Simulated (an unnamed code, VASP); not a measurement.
Two plane-wave programs on Fe

```
Fe
1.0
     0.00000    2.43430    2.43430
     2.43430    0.00000    2.43430
     2.43430    2.43430    0.00000
Fe
2
Direct
  0.00000 0.00000 0.00000
  0.50000 0.50000 0.50000
```

Alike in both runs: task single point; functional PBE; k mesh 13 × 13 × 13; occupations fermi-dirac, width 0.05 eV; collinear spin.

|  | VASP | unnamed code |
| --- | --- | --- |
| version | VASP 6.6.1 | unnamed code |
| potentials or method | VASP PAW PBE potentials, release 64 (Fe) | plane waves (420 eV) with PAW, scalar-relativistic |
| plane-wave cutoff (eV) | 600 | 420 |
| valence electrons in the cell | 16 | 32 |

```tsv
	VASP	unnamed code	unnamed code less VASP
pressure (GPa)	-6.7	-6.3	+0.45
net moment per atom (μB)	0.00	0.00	0.000
size of the moment on the site where the two differ most (μB)	2.44	2.37	-0.068
```

Site moments also hang on the region over which each program counts them. The functional is the same, so the differences come from potentials, cutoffs and numerics. VASP's potentials hold 16 valence electrons a cell and the unnamed code's 32, so a difference there can come from the potentials and not from the codes.

How long it took:

- unnamed code: 7.6 s of wall time on 1 thread of an Intel Xeon Platinum 8259CL (Skylake/Cascade Lake), started by `dft run input.yaml --threads 1 --pin off --max-ram 3584MiB --backend cpu --events-out ev --progress --plain --runs-dir out`.

Each time is that of a single run on a host shared with other jobs, which can slow it. A time includes anything else that the run computed. The unnamed code was a development build.
